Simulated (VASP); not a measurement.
# Ni2Pt (P-3m1) in VASP: single point with PBE

Aim: the single point of Ni2Pt with PBE.

All numbers are computed with VASP 6.6.1; they aren't measurements. Logs are shortened: lines on timing, memory, paths and dates and some standing lists are left out, and cuts for length are marked.

**1. The cell of the first run**

The structure is trigonal, space group P-3m1 (No. 164). Conventional cell: a = 2.614 Å, b = 2.614 Å, c = 6.120 Å, α = 90.00°, β = 90.00°, γ = 120.00°. Within 3.2 Å of Ni (site symmetry 3m) lie 9 Ni at 2.40 to 2.61 Å and 3 Pt at 2.61 Å. Pt (site symmetry -3m) has 6 Ni at 2.61 Å and 6 Pt at 2.61 Å within 3.4 Å.

**2. Single point, PBE, collinear spin, ferromagnetic start (12.07 Å³/atom)**

Contents of INCAR:

```
SYSTEM = Ni2Pt
PREC     = Accurate       ! precision mode
ENCUT    = 520            ! plane-wave cutoff, eV
EDIFF    = 1E-6           ! SCF threshold, eV
ISMEAR   = 0              ! smearing method
SIGMA    = 0.1            ! smearing width, eV
LREAL    = .False.        ! projectors in reciprocal space
LASPH    = .True.         ! aspherical terms in the spheres
NELM     = 150            ! most SCF steps
ALGO     = Normal         ! electronic algorithm
ISIF     = 2              ! what is computed and relaxed
LWAVE    = .False.        ! write WAVECAR
LCHARG   = .False.        ! write CHGCAR
ISPIN    = 2              ! spin polarisation
MAGMOM   = 0.87 0.87 0.23 ! initial moments
LORBIT   = 11             ! projections on sites
LMAXMIX  = 4              ! l up to which the mixer works
GGA      = PE             ! functional
NBANDS   = 26             ! bands
```

Contents of KPOINTS:

```
Automatic mesh
0
Gamma
  18 18 8
  0 0 0
```

Contents of POSCAR:

```
Ni2Pt
1.0
    2.6138976176      0.0000000000      0.0000000000
   -1.3069488088      2.2637017398      0.0000000000
    0.0000000000      0.0000000000      6.1198589745
Ni Pt
2 1
Direct
    0.6666666667      0.3333333333      0.8476388512
    0.3333333333      0.6666666667      0.1523611488
    0.0000000000      0.0000000000      0.5000000000
```

Potentials or basis: VASP PAW PBE potentials, release 64 (Ni, Pt).

Started as:

```
cat potpaw_PBE.64/Ni/POTCAR potpaw_PBE.64/Pt/POTCAR > POTCAR
mpirun -np 1 vasp_std > vasp.out
```

OUTCAR:

```text
SYSTEM = Ni2Pt
   PREC = Accurate
   ENCUT = 520
   EDIFF = 1E-6
   ISMEAR = 0
   LREAL = .False.
   LASPH = .True.
   NELM = 150
   ISIF = 2
   ISPIN = 2
   LORBIT = 11
   GGA = PE

 ion  position               nearest neighbor table
   1  0.667  0.333  0.848-   2 2.40   2 2.40   2 2.40   3 2.61   3 2.61   3 2.61
   2  0.333  0.667  0.152-   1 2.40   1 2.40   1 2.40   3 2.61   3 2.61   3 2.61
   3  0.000  0.000  0.500-   1 2.61   2 2.61   1 2.61   2 2.61   1 2.61   2 2.61

  LATTYP: Found a hexagonal cell.
 ALAT       =     2.6138976176
 C/A-ratio  =     2.3412772303

  Lattice vectors:

 A1 = (   2.6138976176,   0.0000000000,   0.0000000000)
 A2 = (  -1.3069488088,   2.2637017398,   0.0000000000)
 A3 = (   0.0000000000,   0.0000000000,   6.1198589745)

Analysis of symmetry for initial positions (statically):
=====================================================================
 Subroutine PRICEL returns:
 Original cell was already a primitive cell.

 Routine SETGRP: Setting up the symmetry group for a
 hexagonal supercell.

 Subroutine GETGRP returns: Found 12 space group operations
 (whereof 12 operations were pure point group operations)
 out of a pool of 24 trial point group operations.

The static configuration has the point symmetry D_3d.

Analysis of symmetry for dynamics (positions and initial velocities):
=====================================================================
 Subroutine PRICEL returns:
 Original cell was already a primitive cell.

 Routine SETGRP: Setting up the symmetry group for a
 hexagonal supercell.

 Subroutine GETGRP returns: Found 12 space group operations
 (whereof 12 operations were pure point group operations)
 out of a pool of 24 trial point group operations.

The dynamic configuration has the point symmetry D_3d.

Analysis of structural, dynamic, and magnetic symmetry:
=====================================================================
 Subroutine PRICEL returns:
 Original cell was already a primitive cell.

 Routine SETGRP: Setting up the symmetry group for a
 hexagonal supercell.

 Subroutine GETGRP returns: Found 12 space group operations
 (whereof 12 operations were pure point group operations)
 out of a pool of 24 trial point group operations.

The overall configuration has the point symmetry D_3d.

 Subroutine INISYM returns: Found 12 space group operations
 (whereof 12 operations are pure point group operations),
 and found     1 'primitive' translations

[... 120 lines left out ...]
   LORBIT       =     11    0 simple, 1 ext, 2 COOP (PROOUT), +10 PAW based schemes
   GGA     = PE    functional components
   LHFCALC =     F    Hartree Fock is set to
   AEXX    =    0.0000 exact exchange contribution
   IVDW    =     0    specifies the selected vdW correction
   LEPSILON=     F    determine dielectric tensor
   LRPA    =     F    only Hartree local field effects (RPA)
 spin polarized calculation
 Gauss-broadening in eV      SIGMA  =   0.10
  energy-cutoff  :      520.00
  volume of cell :       36.21
 maximum number of plane-waves:       996
   NGX =  9   NGY =  9   NGZ = 23

 number of electron      29.9999989 magnetization       1.5791729

 Free energy of the ion-electron system (eV)
  ---------------------------------------------------
  ext. energy  EPLUGINS =         0.00000000
  ---------------------------------------------------
  free energy    TOTEN  =       -16.96277785 eV

  energy without entropy =      -16.93761718  energy(sigma->0) =      -16.95019752

 E-fermi :  10.5456     XC(G=0): -13.4320

 val. band max:       10.5452755365   @ k =   0.3889  -0.0000   0.3750
 cond. band min:      10.5455857269   @ k =  -0.1667  -0.4444   0.1250
 fundamental gap:      0.0003101905
 Fermi energy:        10.5455506965

 spin component 1

 k-point     1 :       0.0000    0.0000    0.0000
  band No.  band energies     occupation
      1       0.3727      1.00000
      2       3.0645      1.00000
      3       5.3356      1.00000
      4       6.2963      1.00000
      5       6.2963      1.00000
      6       7.2500      1.00000
[... 685 lines left out ...]
     25      26.7090      0.00000
     26      27.4703      0.00000

 [... further k-points ...]

 spin component 2

 k-point     1 :       0.0000    0.0000    0.0000
  band No.  band energies     occupation
      1       0.3853      1.00000
      2       3.1204      1.00000
      3       5.4858      1.00000
      4       6.4311      1.00000
      5       6.4311      1.00000
      6       7.3675      1.00000
[... 685 lines left out ...]
     25      26.7945      0.00000
     26      27.5516      0.00000

 [... further k-points ...]

------------------------ aborting loop because EDIFF is reached ----------------------------------------

  FORCE on cell =-STRESS in cart. coord.  units (eV):
  Direction    XX          YY          ZZ          XY          YZ          ZX
  --------------------------------------------------------------------------------------
  -------------------------------------------------------------------------------------
  Total        3.3279290      3.3279290      3.3346559      0.0000000      0.0000000      0.0000000
  in kB      147.2432683    147.2432683    147.5408969      0.0000000      0.0000000      0.0000000
  external PRESSURE =     147.3424778 kB  Pullay stress =       0.0000000 kB

 VOLUME and BASIS-vectors are now :
 -----------------------------------------------------------------------------
  energy-cutoff  :      520.00
  volume of cell :       36.21
      direct lattice vectors                 reciprocal lattice vectors
     2.613897618  0.000000000  0.000000000     0.382570455  0.220877155  0.000000000
    -1.306948809  2.263701740  0.000000000     0.000000000  0.441754310  0.000000000
     0.000000000  0.000000000  6.119858974     0.000000000  0.000000000  0.163402458

 POSITION                                       TOTAL-FORCE (eV/Angst)
 -----------------------------------------------------------------------------------
      1.30695      0.75457      5.18743         0.000000     -0.000000     -0.003338
     -0.00000      1.50913      0.93243        -0.000000      0.000000      0.003338
      0.00000      0.00000      3.05993         0.000000      0.000000      0.000000
 -----------------------------------------------------------------------------------
    total drift:                               -0.000000     -0.000000      0.000000

  FREE ENERGIE OF THE ION-ELECTRON SYSTEM (eV)
  ---------------------------------------------------
  free  energy   TOTEN  =       -16.9627778509 eV

  energy  without entropy=      -16.9376171838  energy(sigma->0) =      -16.95019752

 total charge

# of ion       s       p       d       tot
------------------------------------------
    1        0.472   0.478   8.324   9.274
    2        0.472   0.478   8.324   9.274
    3        0.747   0.763   8.105   9.615
--------------------------------------------------
tot          1.691   1.719  24.754  28.164

 magnetization (x)

# of ion       s       p       d       tot
------------------------------------------
    1       -0.005  -0.018   0.731   0.708
    2       -0.005  -0.018   0.731   0.708
    3       -0.002  -0.015   0.201   0.184
--------------------------------------------------
tot         -0.012  -0.051   1.663   1.600
```

stdout:

```text
POSCAR found type information on POSCAR NiPt
 POSCAR found :  2 types and       3 ions
 scaLAPACK will be used
 LDA part: xc-table for (Slater+PW92), standard interpolation
 POSCAR, INCAR and KPOINTS ok, starting setup
 FFT: planning ... GRIDC
 FFT: planning ... GRID_SOFT
 FFT: planning ... GRID
 WAVECAR not read
 entering main loop
```

Wall time 8.1 min (1 thread of Intel Xeon 8481C, shared host); peak memory 0.46 GiB.

What came out:

```
Free energy                                           : -16.9628 eV
Pressure                                              : 14.7 GPa
Largest force                                         : 0.003 eV/Å
Net moment                                            : 1.58 μB per cell
Site moments                                          : Ni +0.71; Pt +0.18 μB
Valence electrons inside the program's atomic spheres : Ni 9.27; Pt 9.62
```

Forces on the atoms (eV/Å):
```
Ni   0.000  0.000 -0.003
Ni   0.000  0.000  0.003
Pt   0.000  0.000  0.000
```

Levels at points of the mesh, in eV from the Fermi level:
Spin up:
```
           k point  band 14  band 15  band 16  band 17  band 18  band 19
(0.00, 0.00, 0.00)    -1.29    -1.05    -1.05    -0.88    -0.88    10.74
(0.50, 0.00, 0.00)    -0.36     0.57     1.31     2.17     2.49     6.09
(0.00, 0.00, 0.50)    -1.38    -1.38    -0.39    -0.39     0.08     6.63
(0.50, 0.00, 0.50)    -0.58    -0.51     0.56     1.91     3.09     6.00
```
Spin down:
```
           k point  band 11  band 12  band 13  band 14  band 15  band 16  band 17  band 18
(0.00, 0.00, 0.00)    -1.62    -1.24    -0.71    -0.71    -0.48    -0.48    -0.17    -0.17
(0.50, 0.00, 0.00)    -0.01    -0.01     0.39     0.39     0.76     1.73     2.16     2.66
(0.00, 0.00, 0.50)    -1.53    -1.17    -1.17    -0.77    -0.77     0.09     0.31     0.31
(0.50, 0.00, 0.50)    -0.60    -0.39    -0.01     0.17     0.19     0.71     2.27     3.33
```

Caveat: the cell stands under pressure; spin-orbit coupling is left out, which moves the levels of the heavy elements.
